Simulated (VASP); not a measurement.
# SiO2 (P1) in VASP: further runs, part 2 of 2

VASP 6.6.1. The steps go on from the part before.

### Step 3. Single point, PBE

Contents of INCAR:

```
SYSTEM = SiO2
  ALGO = Normal
  EDIFF = 1E-6
  ENCUT = 600
  GGA = PE
  GGA_COMPAT = .FALSE.
  ISIF = 2
  ISMEAR = 0
  LASPH = .TRUE.
  LCHARG = .FALSE.
  LREAL = Auto
  LWAVE = .FALSE.
  NBANDS = 234
  NELM = 120
  PREC = Accurate
  SIGMA = 0.01
```

Contents of KPOINTS:

```
k-points
0
G
  1 1 1
  0 0 0
```

Contents of POSCAR:

```
SiO2
1.0
   -4.9545800000      4.9545800000      7.3113420000
    4.9545800000     -4.9545800000      7.3113420000
    7.4318700000      7.4318700000    -10.9670130000
Si O
24 48
Direct
    0.0092360000     -0.0026180000      0.0010400000
    0.3755790000      0.1282990000      0.1629750000
   -0.0029360000      0.0010600000      0.3339390000
    0.3752090000      0.1216250000      0.5005050000
    0.0055330000     -0.0043720000      0.6661060000
    0.3664400000      0.1255640000      0.8286980000
   -0.0049700000      0.5064970000      0.0023650000
    0.3724120000      0.6169070000      0.1642220000
   -0.0047690000      0.4998730000      0.3312980000
    0.3707170000      0.6239780000      0.5016630000
    0.0011800000      0.5079760000      0.6691800000
    0.3779730000      0.6267990000      0.8317660000
    0.5030090000      0.0004020000      0.0005970000
    0.8728710000      0.1274500000      0.1703600000
    0.5006490000     -0.0064500000      0.3369430000
    0.8711710000      0.1290090000      0.4968690000
    0.5029620000     -0.0007660000      0.6645070000
    0.8724520000      0.1300150000      0.8337140000
    0.4999740000      0.5052830000     -0.0033590000
    0.8700140000      0.6242340000      0.1647040000
    0.4956230000      0.4994270000      0.3319500000
    0.8802660000      0.6270100000      0.5055750000
    0.4911550000      0.4989270000      0.6649930000
    0.8729100000      0.6287910000      0.8330710000
    0.1858620000      0.1079250000      0.1127660000
    0.4825600000      0.3104760000      0.2815070000
    0.3855260000      0.0641670000      0.0496300000
    0.4248690000      0.0188100000      0.2167060000
    0.1814270000      0.1165950000      0.4455960000
    0.4850770000      0.3125760000      0.6161720000
    0.3881330000      0.0644070000      0.3748330000
    0.4365760000      0.0129640000      0.5495870000
    0.1807520000      0.1197300000      0.7837790000
    0.4853380000      0.3126570000      0.9447570000
    0.3843930000      0.0636660000      0.7117590000
    0.4380630000      0.0066520000      0.8843780000
    0.1867520000      0.6063940000      0.1160060000
    0.4893380000      0.8117580000      0.2807540000
    0.3917200000      0.5607940000      0.0529950000
    0.4357030000      0.5200690000      0.2166470000
    0.1783120000      0.6102050000      0.4481840000
    0.4847990000      0.8152200000      0.6117660000
    0.3912600000      0.5610880000      0.3843750000
    0.4361260000      0.5123000000      0.5493470000
    0.1895010000      0.6187860000      0.7785590000
    0.4888150000      0.8161720000      0.9494260000
    0.3918900000      0.5677070000      0.7234170000
    0.4423880000      0.5204130000      0.8850800000
    0.6866170000      0.1116660000      0.1171010000
    0.9857510000      0.3160350000      0.2828080000
    0.8842330000      0.0581900000      0.0528810000
    0.9398370000      0.0183370000      0.2182910000
    0.6847170000      0.1113740000      0.4477080000
    0.9829750000      0.3159500000      0.6173120000
    0.8905640000      0.0610390000      0.3821400000
    0.9354920000      0.0119150000      0.5509350000
    0.6883570000      0.1119370000      0.7837890000
    0.9863830000      0.3171210000      0.9510470000
    0.8778080000      0.0619130000      0.7255190000
    0.9323740000      0.0145780000      0.8872440000
    0.6832260000      0.6131380000      0.1163030000
    0.9859250000      0.8108890000      0.2829560000
    0.8886260000      0.5596070000      0.0524220000
    0.9389680000      0.5144270000      0.2195690000
    0.6937120000      0.6094270000      0.4460460000
    0.9878050000      0.8113820000      0.6151790000
    0.8849120000      0.5648750000      0.3848940000
    0.9390920000      0.5153320000      0.5486930000
    0.6934630000      0.6116100000      0.7840730000
    0.9878970000      0.8156820000      0.9456140000
    0.8934140000      0.5629270000      0.7151670000
    0.9399250000      0.5154730000      0.8877950000
```

Potentials or basis: VASP PAW PBE potentials, release 64 (Si, O).

Command:

```
$ cat potpaw_PBE.64/Si/POTCAR potpaw_PBE.64/O/POTCAR > POTCAR
$ mpirun -np 1 vasp_gam > vasp.out
```

OUTCAR:

```text
SYSTEM = SiO2
   EDIFF = 1E-6
   ENCUT = 600
   GGA = PE
   ISIF = 2
   ISMEAR = 0
   LASPH = .TRUE.
   LREAL = Auto
   NELM = 120
   PREC = Accurate

 ion  position               nearest neighbor table
   1  0.009  0.997  0.001-  25 1.54  70 1.54  60 1.59  51 1.75   2 3.01  24 3.03  18 3.15
   2  0.376  0.128  0.163-  27 1.55  26 1.58  28 1.62  25 1.63   1 3.01  21 3.04  13 3.05
   3  0.997  0.001  0.334-  55 1.54  29 1.60  62 1.64  52 1.64  16 3.04  14 3.05  20 3.09   4 3.10

   4  0.375  0.122  0.501-  32 1.57  30 1.63  29 1.68  31 1.76  17 3.02  15 3.04  23 3.10   3 3.10

   5  0.006  0.996  0.666-  33 1.57  66 1.58  56 1.61  59 1.86   6 2.97  22 3.03
[... 607 lines left out ...]
  Total       44.8082129     39.5803407     37.7429637      0.8071148     -1.1497131     -4.1023710
  in kB       66.6662713     58.8881717     56.1544971      1.2008364     -1.7105589     -6.1035636
  external PRESSURE =      60.5696467 kB  Pullay stress =       0.0000000 kB

 VOLUME and BASIS-vectors are now :
 -----------------------------------------------------------------------------
  energy-cutoff  :      600.00
  volume of cell :     1076.87
      direct lattice vectors                 reciprocal lattice vectors
    -4.954580000  4.954580000  7.311342000     0.000000000  0.100916728  0.068386898
     4.954580000 -4.954580000  7.311342000     0.100916728  0.000000000  0.068386898
     7.431870000  7.431870000-10.967013000     0.067277818  0.067277818  0.000000000

 POSITION                                       TOTAL-FORCE (eV/Angst)
 -----------------------------------------------------------------------------------
      4.90358     -4.88812      7.34832         4.090631     -3.796510     -1.664974
     -0.01396      2.43638      1.89668         0.689285      1.309726     -3.584373
     -2.45299      7.41657      3.63531        -3.224247     -0.196399      1.682983
      2.46329      4.97609     -1.85652        -0.590235     -3.508232      2.029540
      9.85592      0.04491      0.01464         2.889126     -3.343665     -2.341085
      4.96534      7.35222     -5.49113        -1.125971      2.551192      0.380777
[... 64 lines left out ...]
      3.67760      6.95245      2.80456         3.841864     -0.783785     -2.787009
      4.49500      8.70096      0.90445         0.063405     -2.390138      1.777626
 -----------------------------------------------------------------------------------
    total drift:                                0.005584      0.004298     -0.001093

  FREE ENERGIE OF THE ION-ELECTRON SYSTEM (eV)
  ---------------------------------------------------
  free  energy   TOTEN  =      -563.5369996179 eV

  energy  without entropy=     -563.5369996179  energy(sigma->0) =     -563.53699962
```

OSZICAR:

```text
N       E                     dE             d eps       ncg     rms          rms(c)
DAV:   1     0.379672302775E+04    0.37967E+04   -0.24423E+05   484   0.177E+03
DAV:   2    -0.314593904229E+03   -0.41113E+04   -0.39987E+04   574   0.400E+02
DAV:   3    -0.637290901208E+03   -0.32270E+03   -0.32120E+03   544   0.121E+02
DAV:   4    -0.644054737879E+03   -0.67638E+01   -0.67428E+01   560   0.188E+01
DAV:   5    -0.644201364257E+03   -0.14663E+00   -0.14645E+00   544   0.263E+00    0.737E+01
DAV:   6    -0.563859004701E+03    0.80342E+02   -0.34904E+02   528   0.372E+01    0.342E+01
DAV:   7    -0.563640885659E+03    0.21812E+00   -0.10536E+01   600   0.643E+00    0.128E+01
DAV:   8    -0.563489287191E+03    0.15160E+00   -0.75168E-01   552   0.247E+00    0.509E+00
DAV:   9    -0.563522122035E+03   -0.32835E-01   -0.28055E-01   552   0.157E+00    0.845E-01
DAV:  10    -0.563534470391E+03   -0.12348E-01   -0.41121E-02   560   0.555E-01    0.557E-01
DAV:  11    -0.563536561717E+03   -0.20913E-02   -0.44294E-03   544   0.196E-01    0.298E-01
DAV:  12    -0.563537306435E+03   -0.74472E-03   -0.23600E-03   520   0.201E-01    0.597E-02
DAV:  13    -0.563537099983E+03    0.20645E-03   -0.12538E-03   592   0.154E-01    0.818E-02
DAV:  14    -0.563537058873E+03    0.41110E-04   -0.74614E-04   552   0.922E-02    0.496E-02
DAV:  15    -0.563537011993E+03    0.46880E-04   -0.12117E-04   552   0.388E-02    0.214E-02
DAV:  16    -0.563536997755E+03    0.14238E-04   -0.32074E-05   584   0.328E-02    0.863E-03
DAV:  17    -0.563536999652E+03   -0.18977E-05   -0.36208E-05   552   0.201E-02    0.103E-02
DAV:  18    -0.563536999618E+03    0.34343E-07   -0.45255E-06   440   0.600E-03
   1 F= -.56353700E+03 E0= -.56353700E+03  d E =-.376455E-36
```

stdout:

```text
POSCAR found type information on POSCAR SiO
 POSCAR found :  2 types and      72 ions
 scaLAPACK will be used
 LDA part: xc-table for (Slater+PW92), standard interpolation
 POSCAR, INCAR and KPOINTS ok, starting setup
 FFT: planning ... GRIDC
 FFT: planning ... GRID_SOFT
 FFT: planning ... GRID
 WAVECAR not read
 entering main loop
```

Wall time 14 min (1 thread of Intel Xeon Platinum 8488C (Sapphire Rapids), shared host); peak memory 1.5 GiB.

Results:

- Free energy: -563.5370 eV
- Pressure: 6.1 GPa
- Largest force: 12.458 eV/Å
- Band gap on the k mesh: 5.02 eV

Forces in eV/Å, atoms in the order of the input:
```
Si    4.091  -3.797  -1.665
Si    0.689   1.310  -3.584
Si   -3.224  -0.196   1.683
Si   -0.590  -3.508   2.030
Si    2.889  -3.344  -2.341
Si   -1.126   2.551   0.381
Si   -2.698   2.294   0.477
Si    2.443  -3.448   3.374
Si    1.124  -0.273  -1.648
Si   -0.311  -2.084   1.521
Si   -3.343   0.713   1.383
Si    4.534   0.282  -1.722
Si    1.717  -0.116  -1.015
Si   -0.971  -0.599   2.050
Si   -2.050  -2.964   4.358
Si   -0.168   1.792  -1.069
Si    2.336   0.557  -0.447
Si    5.433   4.914  -4.144
Si    0.212   1.009  -3.081
Si    0.635   1.451  -0.767
Si   -1.468   1.656   2.205
Si   -1.563  -2.889   1.317
Si   -0.994   2.253   2.103
Si   -1.948   2.768   1.429
O     1.167   1.788   1.872
O     1.646   0.080   1.655
O    -2.402  -0.548   1.922
O    -0.715   1.894  -0.414
O    -0.215   2.519   1.171
O    -0.009  -0.032  -0.255
O     5.593   0.141  -4.701
O    -0.924  -0.180   0.270
O     0.253   1.635   0.862
O     0.255  -0.334   0.162
O     0.464   0.199  -0.836
O     0.122  -4.117   2.741
O     0.708  -0.229   0.119
O    -2.005   0.554  -1.751
O    -1.154  -0.800   0.915
O    -1.311   5.040  -3.787
O     0.267   2.660   1.905
O    -1.700   0.529  -1.695
O     2.394  -0.411  -1.746
O     0.204   0.714  -0.801
O     0.097   0.554  -0.124
O    -1.290   0.699  -1.190
O    -3.203  -1.588   2.344
O    -0.739  -0.574   0.145
O     1.076  -0.035  -0.274
O    -0.371   0.462  -0.710
O    -1.834   0.441   1.562
O    -0.228   1.950  -1.991
O     0.257   0.845   0.570
O    -0.152  -0.003   0.480
O     2.771  -0.977  -2.067
O     0.320  -1.251   0.938
O     1.045  -1.815  -1.338
O     0.404  -0.032  -0.054
O   -10.110  -1.789   7.057
O    -0.012  -1.395   1.244
O     0.137   0.838   0.892
O     0.491  -0.196   0.406
O     1.426  -1.335  -0.869
O    -0.344  -2.165   1.294
O     0.748  -2.307  -2.109
O     1.027   1.259   0.536
O    -0.692   0.106   0.678
O    -0.727   2.766  -1.958
O     0.424  -3.904  -2.818
O    -2.713   1.184  -2.072
O     3.842  -0.784  -2.787
O     0.063  -2.390   1.778
```

Stress tensor (GPa, compression positive):
```
 6.67  0.12 -0.61
 0.12  5.89 -0.17
-0.61 -0.17  5.62
```

Caveat: the k points lie up to 0.64 Å⁻¹ apart; forces of over 1 eV/Å act on the atoms, so gaps and moduli don't describe the material at rest.
